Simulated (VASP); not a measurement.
# CsCl (R-3m) in VASP: further runs

CsCl is run at these levels: LDA; tasks: electric field gradients.

All numbers are computed with VASP 6.6.1; they aren't measurements. Logs are shortened: lines on timing, memory, paths and dates and some standing lists are left out, and cuts for length are marked.

### Step 1. The cell of the first run

It takes space group R-3m (No. 166, trigonal). Conventional cell: a = 4.939 Å, b = 4.939 Å, c = 12.281 Å, α = 90.00°, β = 90.00°, γ = 120.00°. Cs (site symmetry -3m) has 6 Cl at 3.51 Å within 4.6 Å. Within 4.6 Å of Cl (site symmetry -3m) lie 6 Cs at 3.51 Å.

### Step 2. Electric field gradients, LDA (equal xy, yz and zx shear strains of +1 %)

File INCAR:

```
PREC = Accurate
ENCUT = 400
EDIFF = 1E-8
ISMEAR = -1
SIGMA = 0.02
LREAL = F
LASPH = T
NELM = 120
ALGO = Normal
ISIF = 2
LWAVE = F
LCHARG = F
GGA = CA
LEFG = T
NBANDS = 15
GGA_COMPAT = F
```

File KPOINTS:

```
regular mesh
0
Gamma
  6 6 6
```

File POSCAR:

```
CsCl
1.0
    0.0351000000      3.5275500000      3.5275500000
    3.5275500000      0.0351000000      3.5275500000
    3.5275500000      3.5275500000      0.0351000000
Cs Cl
1 1
Direct
    0.0000000000      0.0000000000      0.0000000000
    0.5000000000      0.5000000000      0.5000000000
```

Potentials or basis: VASP PAW LDA potentials, release 64 (Cs_sv, Cl).

On the command line:

```console
> cat potpaw_LDA.64/Cs_sv/POTCAR potpaw_LDA.64/Cl/POTCAR > POTCAR
> mpirun -np 1 vasp_std > vasp.out
```

OUTCAR:

```text
PREC = Accurate
   ENCUT = 400
   EDIFF = 1E-8
   ISMEAR = -1
   LREAL = F
   LASPH = T
   NELM = 120
   ISIF = 2
   GGA = CA

 ion  position               nearest neighbor table
   1  0.000  0.000  0.000-
   2  0.500  0.500  0.500-

  LATTYP: Found a trigonal (rhomboedric) cell.
 ALAT       =     4.9888325303
 COS(alpha) =     0.5099250056

  Lattice vectors:

 A1 = (   0.0351000000,   3.5275500000,   3.5275500000)
 A2 = (   3.5275500000,   0.0351000000,   3.5275500000)
 A3 = (   3.5275500000,   3.5275500000,   0.0351000000)

Analysis of symmetry for initial positions (statically):
=====================================================================
 Subroutine PRICEL returns:
 Original cell was already a primitive cell.

 Routine SETGRP: Setting up the symmetry group for a
 trigonal (rhombohedral) supercell.

 Subroutine GETGRP returns: Found 12 space group operations
 (whereof 12 operations were pure point group operations)
 out of a pool of 12 trial point group operations.

The static configuration has the point symmetry D_3d.

Analysis of symmetry for dynamics (positions and initial velocities):
=====================================================================
 Subroutine PRICEL returns:
 Original cell was already a primitive cell.

 Routine SETGRP: Setting up the symmetry group for a
 trigonal (rhombohedral) supercell.

 Subroutine GETGRP returns: Found 12 space group operations
 (whereof 12 operations were pure point group operations)
 out of a pool of 12 trial point group operations.

The dynamic configuration has the point symmetry D_3d.

 Subroutine INISYM returns: Found 12 space group operations
 (whereof 12 operations are pure point group operations),
 and found     1 'primitive' translations

----------------------------------------------------------------------------------------

                                     Primitive cell

  volume of cell :      86.4806

  direct lattice vectors                    reciprocal lattice vectors
     0.035100000  3.527550000  3.527550000    -0.143874715  0.142457230  0.142457230
     3.527550000  0.035100000  3.527550000     0.142457230 -0.143874715  0.142457230
     3.527550000  3.527550000  0.035100000     0.142457230  0.142457230 -0.143874715

  length of vectors
     4.988832530  4.988832530  4.988832530     0.247564251  0.247564251  0.247564251

  position of ions in fractional coordinates (direct lattice)
     0.000000000  0.000000000  0.000000000
     0.500000000  0.500000000  0.500000000

  ion indices of the primitive-cell ions
   primitive index   ion index
                 1           1
                 2           2

----------------------------------------------------------------------------------------

 KPOINTS: regular mesh

Automatic generation of k-mesh.
 Grid dimensions read from file:
 generate k-points for:    6    6    6

 Generating k-lattice:

  Cartesian coordinates                     Fractional coordinates (reciprocal lattice)
    -0.023979119  0.023742872  0.023742872     0.166666667  0.000000000  0.000000000
     0.023742872 -0.023979119  0.023742872     0.000000000  0.166666667  0.000000000
     0.023742872  0.023742872 -0.023979119     0.000000000  0.000000000  0.166666667

  Length of vectors
     0.041260708  0.041260708  0.041260708

  Shift w.r.t. Gamma in fractional coordinates (k-lattice)
     0.000000000  0.000000000  0.000000000

 Subroutine IBZKPT returns following result:
 ===========================================

 Found     32 irreducible k-points:

 Following reciprocal coordinates:
            Coordinates               Weight
  0.000000  0.000000  0.000000      1.000000
  0.166667  0.000000 -0.000000      6.000000
  0.333333 -0.000000 -0.000000      6.000000
  0.500000  0.000000  0.000000      3.000000
  0.166667  0.166667 -0.000000      6.000000
  0.333333  0.166667  0.000000     12.000000
[... 16 lines left out ...]
  0.500000  0.500000  0.166667      6.000000
 -0.333333  0.500000  0.166667     12.000000
 [... further k-points ...]
   k-points           NKPTS =     32   k-points in BZ     NKDIM =     32   number of bands    NBANDS=     15
   number of dos      NEDOS =    301   number of ions     NIONS =      2
   total plane-waves  NPLWV =  46656
   dimension x,y,z NGX =    36 NGY =   36 NGZ =   36
   dimension x,y,z NGXF=    72 NGYF=   72 NGZF=   72
   ions per type =               1   1
   NGX,Y,Z   is equivalent  to a cutoff of  12.00, 12.00, 12.00 a.u.
   NGXF,Y,Z  is equivalent  to a cutoff of  23.99, 23.99, 23.99 a.u.
 SYSTEM =  unknown system
   PREC   = accura    normal or accurate (medium, high low for compatibility)
   ISTART =      0    job   : 0-new  1-cont  2-samecut
   ICHARG =      2    charge: 1-file 2-atom 10-const
   ISPIN  =      1    spin polarized calculation?
   LNONCOLLINEAR =      F non collinear calculations
   LSORBIT =      F    spin-orbit coupling
   LASPH  =      T    aspherical Exc in radial PAW
   ENCUT  =  400.0 eV  29.40 Ry    5.42 a.u.   8.14  8.14  8.14*2*pi/ulx,y,z
   NELM   =    120;   NELMIN=  2; NELMDL= -5     # of ELM steps
   EDIFF  = 0.1E-07   stopping-criterion for ELM
   LREAL  =      F    real-space projection
   EDIFFG = 0.1E-06   stopping-criterion for IOM
   NSW    =      0    number of steps for IOM
   IBRION =     -1    ionic relax: 0-MD 1-quasi-New 2-CG
   NFREE  =      0    steps in history (QN), initial steepest desc. (CG)
   ISIF   =      2    stress and relaxation
   ISYM   =      2    0-nonsym 1-usesym 2-fastsym
   POTIM  = 0.5000    time-step for ionic-motion
   TEBEG  =    0.0;   TEEND  =   0.0 temperature during run
   PSTRESS=    0.0 pullay stress
   NELECT =      16.0000    total number of electrons
   NUPDOWN=      -1.0000    fix difference up-down
   EMIN   =  10.00;   EMAX   =-10.00  energy-range for DOS
   EFERMI =   0.00;   METHOD = LEGACY
   ISMEAR =    -1;   SIGMA  =   0.02  broadening in eV -4-tet -1-fermi 0-gaus
   EFERMI_NEDOS =   21; number of points for ismear=-14 and -15
   IALGO  =     38    algorithm
   IMIX   =      4    mixing-type and parameters
     AMIX     =   0.40;   BMIX     =  1.00
     AMIX_MAG =   1.60;   BMIX_MAG =  1.00
  volume/ion in A,a.u.               =      43.24       291.80
  Fermi-wavevector in a.u.,A,eV,Ry     =   0.932843  1.762818 11.839735  0.870196
  Thomas-Fermi vector in A             =   2.059483
   LORBIT       =      0    0 simple, 1 ext, 2 COOP (PROOUT), +10 PAW based schemes
   GGA     = CA    functional components
   LHFCALC =     F    Hartree Fock is set to
   AEXX    =    0.0000 exact exchange contribution
   IVDW    =     0    specifies the selected vdW correction
   LEPSILON=     F    determine dielectric tensor
   LRPA    =     F    only Hartree local field effects (RPA)
 non-spin polarized calculation
  energy-cutoff  :      400.00
  volume of cell :       86.48
 maximum number of plane-waves:      1588
 NGX is ok and might be reduce to    36
   NGX = 17   NGY = 17   NGZ = 17

 number of electron      16.0000000 magnetization

 Free energy of the ion-electron system (eV)
  ---------------------------------------------------
  ext. energy  EPLUGINS =         0.00000000
  ---------------------------------------------------
  free energy    TOTEN  =        -7.19666170 eV

  energy without entropy =       -7.19666170  energy(sigma->0) =       -7.19666170

 E-fermi :  -1.3171     XC(G=0):  -7.6151

 val. band max:       -1.7752657765   @ k =   0.5000   0.5000   0.0000
 cond. band min:       2.6975379966   @ k =   0.0000   0.0000   0.0000
 fundamental gap:      4.4728037730
 Fermi energy:        -1.3170537407

 k-point     1 :       0.0000    0.0000    0.0000
  band No.  band energies     occupation
      1     -20.6860      2.00000
      2     -13.5563      2.00000
      3      -7.4056      2.00000
      4      -7.3981      2.00000
      5      -7.3981      2.00000
      6      -1.8017      2.00000
      7      -1.7918      2.00000
      8      -1.7918      2.00000
      9       2.6975      0.00000
     10       4.9386      0.00000
     11       5.0469      0.00000
     12       5.0469      0.00000
     13       5.9729      0.00000
     14       5.9729      0.00000
     15       8.5466      0.00000
[... 397 lines left out ...]
 k-point    24 :      -0.3333    0.5000    0.1667
  band No.  band energies     occupation
      1     -20.6428      2.00000
      2     -13.5734      2.00000
      3      -7.7734      2.00000
      4      -7.6409      2.00000
      5      -7.4678      2.00000
      6      -2.0961      2.00000
      7      -1.8100      2.00000
      8      -1.8015      2.00000
      9       4.0693      0.00000
     10       5.6599      0.00000
     11       5.8286      0.00000
     12       7.2955      0.00000
     13       7.6714      0.00000
     14       8.3596      0.00000
     15       9.1466      0.00000

 [... further k-points ...]
[... 5 lines left out ...]
  --------------------------------------------------------------------------------------
  -------------------------------------------------------------------------------------
  Total       -0.9200400     -0.9200400     -0.9200400     -0.0262360     -0.0262360     -0.0262360
  in kB      -17.0450543    -17.0450543    -17.0450543     -0.4860586     -0.4860586     -0.4860586
  external PRESSURE =     -17.0450543 kB  Pullay stress =       0.0000000 kB

 VOLUME and BASIS-vectors are now :
 -----------------------------------------------------------------------------
  energy-cutoff  :      400.00
  volume of cell :       86.48
      direct lattice vectors                 reciprocal lattice vectors
     0.035100000  3.527550000  3.527550000    -0.143874715  0.142457230  0.142457230
     3.527550000  0.035100000  3.527550000     0.142457230 -0.143874715  0.142457230
     3.527550000  3.527550000  0.035100000     0.142457230  0.142457230 -0.143874715

 POSITION                                       TOTAL-FORCE (eV/Angst)
 -----------------------------------------------------------------------------------
      0.00000      0.00000      0.00000        -0.000000      0.000000      0.000000
      3.54510      3.54510      3.54510         0.000000     -0.000000     -0.000000
 -----------------------------------------------------------------------------------
    total drift:                                0.000000      0.000000      0.000000

  FREE ENERGIE OF THE ION-ELECTRON SYSTEM (eV)
  ---------------------------------------------------
  free  energy   TOTEN  =        -7.1966617032 eV

  energy  without entropy=       -7.1966617032  energy(sigma->0) =       -7.19666170

 Electric field gradients (V/A^2)
---------------------------------------------------------------------
 ion       V_xx      V_yy      V_zz      V_xy      V_xz      V_yz
---------------------------------------------------------------------
   1       0.000    -0.000    -0.000    -2.322    -2.322    -2.322
   2       0.000     0.000    -0.000     0.473     0.473     0.473
---------------------------------------------------------------------

 Electric field gradients after diagonalization (V/A^2)
 (convention: |V_zz| > |V_xx| > |V_yy|)
----------------------------------------------------------------------
 ion       V_xx      V_yy      V_zz     asymmetry (V_yy - V_xx)/ V_zz
----------------------------------------------------------------------
   1       2.322     2.322    -4.644       0.000
   2      -0.473    -0.473     0.947       0.000
----------------------------------------------------------------------

           NMR quadrupolar parameters

 Cq : quadrupolar parameter    Cq=e*Q*V_zz/h
 eta: asymmetry parameters     (V_yy - V_xx)/ V_zz
 Q  : nuclear electric quadrupole moment in mb (millibarn)
----------------------------------------------------------------------
 ion       Cq(MHz)       eta       Q (mb)
----------------------------------------------------------------------
   1      -0.011       0.000       1.000
   2       0.002       0.000       1.000
----------------------------------------------------------------------
```

It took 55 s on 1 thread of Intel Xeon 8259CL, shared host; peak memory 0.18 GiB.

Results:

```
Free energy                             : -7.1967 eV
Pressure                                : -1.7 GPa
Band gap on the k mesh                  : 4.47 eV (least direct gap 4.49 eV)
Largest electric field gradient by atom : Cs -4.6; Cl +0.9 V/Å²
```

Electric field gradients, principal values (V/Å²):
```
atom   least  middle  greatest (by size)
1 Cs   2.322   2.322              -4.644
2 Cl  -0.473  -0.473               0.947
```

Caveat: the cell differs from its parent crystal (equal xy, yz and zx shear strains of +1 %); without QUAD_EFG the Cq values of the log hold for a quadrupole moment of 1 mb, not for the nuclei; spin-orbit coupling is left out, which moves the levels of the heavy elements. A k mesh can miss the band edges.

(Continued in part 2 of 2.)
